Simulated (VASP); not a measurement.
Write the native input for VASP 6.6.1 that does the following.

* Task: single point
* Functional: r2SCAN
* Potentials or basis: VASP PAW PBE potentials, release 64 (Pb_d, Se)
* Cutoff: 550 eV
* k mesh: 6 × 6 × 6
* Occupations: fermi-dirac, width 0.02 eV
* Spin: no spin polarisation
* Dipole correction: no
* Further INCAR settings: ALGO = Normal; EDIFF = 1e-06; NBANDS = 20

Crystal: PbSe2.

```
Pb Se
1.0
     2.01505    1.16339    5.71372
    -2.01505    1.16339    5.71372
     0.00000   -2.32678    5.71372
Pb Se
1 2
Direct
  0.00000 0.00000 0.00000
  0.23628 0.23628 0.23628
  0.76372 0.76372 0.76372
```

The input as run:

POSCAR

```
PbSe2
1.0
    2.0150468107      1.1633878186      5.7137171184
   -2.0150468107      1.1633878186      5.7137171184
    0.0000000000     -2.3267756372      5.7137171184
Pb Se
1 2
Direct
    0.0000000000      0.0000000000      0.0000000000
    0.2362761246      0.2362761246      0.2362761246
    0.7637238754      0.7637238754      0.7637238754
```

INCAR.step1

```
SYSTEM = PbSe2
  PREC = Accurate
  ENCUT = 550
  ISMEAR = -1
  SIGMA = 0.02
  LREAL = .FALSE.
  LASPH = .TRUE.
  NELM = 120
  NBANDS = 20
  GGA = PE
  ALGO = Normal
  EDIFF = 1E-5
  LWAVE = .TRUE.
  LCHARG = .FALSE.
  GGA_COMPAT = .FALSE.
```

INCAR.step2

```
SYSTEM = PbSe2
  PREC = Accurate
  ENCUT = 550
  EDIFF = 1E-6
  ISMEAR = -1
  SIGMA = 0.02
  LREAL = .FALSE.
  LASPH = .TRUE.
  NELM = 120
  ALGO = Normal
  ISIF = 2
  LWAVE = .FALSE.
  LCHARG = .TRUE.
  METAGGA = R2SCAN
  LMIXTAU = .TRUE.
  LELF = .TRUE.
  LVHAR = .TRUE.
  NBANDS = 20
  ISTART = 1
  GGA_COMPAT = .FALSE.
```

KPOINTS

```
Automatic mesh
0
G
  6 6 6
  0 0 0
```

Potentials or basis: VASP PAW PBE potentials, release 64 (Pb_d, Se).

Launch:

```bash
$ cat potpaw_PBE.64/Pb_d/POTCAR potpaw_PBE.64/Se/POTCAR > POTCAR
$ cp INCAR.step1 INCAR
$ mpirun -np 1 vasp_std > vasp.out
$ cp INCAR.step2 INCAR
$ mpirun -np 1 vasp_std > vasp.out
```

It gave:

* Pressure: 1.1 GPa
* Band gap on the k mesh: zero (bands 13 and 14 overlap by 0.54 eV)

Caveat: semilocal functionals underestimate gaps, and a narrow one can read as zero; the PAW data sets were made with another functional, which shifts forces and pressure a little; spin-orbit coupling is left out, which moves the levels of the heavy elements.

Run time: 5.3 min on 1 thread of Intel(R) Xeon(R) Processor (Emerald Rapids) (shared host), peak memory 0.38 GiB.
